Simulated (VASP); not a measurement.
Write the native input for VASP 6.6.1 that does the following.

| Item | Value |
| --- | --- |
| Task | relaxation of cell and atoms |
| Functional | PBE |
| Potentials or basis | VASP PAW PBE potentials, release 64 (Si, B) |
| Cutoff | 500 eV |
| k mesh | 4 × 4 × 4 |
| Occupations | gaussian, width 0.1 eV |
| Spin | no spin polarisation |
| Dipole correction | no |
| Further INCAR settings | ALGO = Normal; EDIFF = 1e-07; IBRION = 2; EDIFFG = -0.04; NSW = 90; ISIF = 3 |

The structure of Si4B lies in POSCAR:

```
Si4B
1.0
    4.1428577100      0.0000000000      0.0000000000
    0.0000000000      4.1428577100      0.0000000000
    0.0000000000      0.0000000000      4.1428577100
Si B
4 1
Direct
    0.5000000000      0.0000000000      0.0000000000
    0.0000000000      0.5000000000      0.0000000000
    0.0000000000      0.0000000000      0.5000000000
    0.5000000000      0.5000000000      0.5000000000
    0.0000000000      0.0000000000      0.0000000000
```

The cell was generated, and may not be a known phase.

The input as run:

INCAR

```
SYSTEM = Si4B
PREC = Accurate
ENCUT = 500
EDIFF = 1E-7
ISMEAR = 0
SIGMA = 0.1
LREAL = .FALSE.
LASPH = .TRUE.
NELM = 120
ALGO = Normal
ISIF = 3
LWAVE = .FALSE.
LCHARG = .FALSE.
GGA = PE
IBRION = 2
NSW = 90
EDIFFG = -0.04
GGA_COMPAT = .FALSE.
NELMIN = 4
```

KPOINTS

```
regular mesh
0
G
  4 4 4
  0 0 0
```

Potentials or basis: VASP PAW PBE potentials, release 64 (Si, B).

Run with:

```console
$ cat potpaw_PBE.64/Si/POTCAR potpaw_PBE.64/B/POTCAR > POTCAR
$ mpirun -np 1 vasp_std > vasp.out
```

Results of the run:

| Property | Result |
| --- | --- |
| Relaxed volume | 14.44 Å³/atom |
| Relaxed cell | a = 4.164 Å, b = 4.164 Å, c = 4.164 Å, α = 90.00°, β = 90.00°, γ = 90.00° |
| Space group after relaxing (to 0.1 Å) | Pm-3m (No. 221) |
| Energy gained by relaxing | 0.6 meV/atom |
| Ionic steps | 2 |
| Pressure after relaxing | -0.4 GPa |
| Band gap on the k mesh | zero (an odd number of electrons rules out a gap without spin polarisation) |

Caveat: the k points lie up to 0.38 Å⁻¹ apart in the final cell, too coarse for converged energies and pressures of a metal; an odd number of electrons without spin polarisation forces a metal; a magnetic or distorted state may lie lower.

Wall time 9.7 s on 1 thread of Intel Xeon 8481C, with other jobs on the host, peak memory 0.16 GiB.
